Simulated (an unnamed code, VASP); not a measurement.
# Ta5Si: VASP beside the unnamed code

INCAR

```
SYSTEM = Ta5Si
ALGO = Normal
EDIFF = 1E-6
EDIFFG = -0.08
ENCUT = 600
GGA = PE
IBRION = 2
ISIF = 3
ISMEAR = 0
LASPH = .True.
LCHARG = .False.
LREAL = .False.
LWAVE = .False.
NELM = 80
NSW = 36
PREC = Accurate
SIGMA = 0.2
```

File KPOINTS:

```
k-points
0
Gamma
  5 5 2
  0 0 0
```

File POSCAR:

```
Ta5Si
1.0
    3.2000000000      0.0000000000      0.0000000000
    0.0000000000      3.2000000000      0.0000000000
    0.0000000000      0.0000000000      9.5000000000
Ta Si
5 1
Direct
    0.5000000000      0.5000000000      0.1667000000
    0.0000000000      0.0000000000      0.3333000000
    0.5000000000      0.5000000000      0.8333000000
    0.0000000000      0.0000000000      0.6667000000
    0.5000000000      0.5000000000      0.5000000000
    0.0000000000      0.0000000000      0.0000000000
```

Input for the unnamed code:

```yaml
crystal:
  lattice:
    - [3.2, 0.0, 0.0]
    - [0.0, 3.2, 0.0]
    - [0.0, 0.0, 9.5]
  atoms:
    - { symbol: Ta, position: [0.5, 0.5, 0.1667] }
    - { symbol: Ta, position: [0.0, 0.0, 0.3333] }
    - { symbol: Ta, position: [0.5, 0.5, 0.8333] }
    - { symbol: Ta, position: [0.0, 0.0, 0.6667] }
    - { symbol: Ta, position: [0.5, 0.5, 0.5] }
    - { symbol: Si, position: [0.0, 0.0, 0.0] }
basis:
  ecutwfc: 420
kpoints:
  mp_grid: { grid: [5, 5, 2] }
hamiltonian:
  xc: pbe
scf:
  occupations: { method: gaussian, width: 0.2 }
  lower_state_search: "off"
output:
  forces: true
  stress: true
  eigenvalues: true
relax:
  adjacent_minimum: "off"
  f_tol: 0.08
  max_steps: 16
  cell: { stress_tol: 0.8 }
```

Alike in both runs: task relaxation of cell and atoms; functional PBE; k mesh 5 × 5 × 2; occupations gaussian, width 0.2 eV; no spin polarisation.

|  | VASP | unnamed code |
| --- | --- | --- |
| version | VASP 6.6.1 | unnamed code |
| potentials or method | VASP PAW PBE potentials, release 64 (Ta_pv, Si) | scalar-relativistic, plane waves, PAW |
| plane-wave cutoff (eV) | 600 | 420 |
| valence electrons in the cell | 59 | 69 |

The unnamed code gave:

```
gap on the k mesh at the Fermi level, each at its own relaxed structure (eV)  : none
relaxed volume (Å³/atom)                                                      : 17.42
relaxed length of the cell vector where the two differ most in proportion (Å) : 9.205
```

Question: Estimate VASP's values.

Answer: gap on the k mesh at the Fermi level, each at its own relaxed structure (eV): none; relaxed volume (Å³/atom): 17.44; relaxed length of the cell vector where the two differ most in proportion (Å): 9.185.

A gap of «none» marks a metal or a gap that the smearing closes. VASP's potentials hold 59 valence electrons a cell and the unnamed code's 69, so a difference there can come from the potentials and not from the codes.

The k mesh is coarse, so the values compare programs but aren't converged. Spin-orbit coupling is off throughout.

Time and hardware:

|  | VASP | unnamed code |
| --- | --- | --- |
| wall time | not given | 13 s |
| run on | 1 core | 1 thread |
| processor | Intel Xeon 6975P-C (Granite Rapids) | Intel Xeon Platinum 8488C (Sapphire Rapids) |
| launch command | `mpirun -np 1 vasp_std > vasp.out` | `dft run input.yaml --threads 1 --pin off --max-ram 2560MiB --backend cpu --events-out ev --progress --plain --runs-dir out` |

Each run was timed once on a shared host, so it is rough. The unnamed code's time covers its whole relaxation, of 5 steps. The unnamed code was a development build.
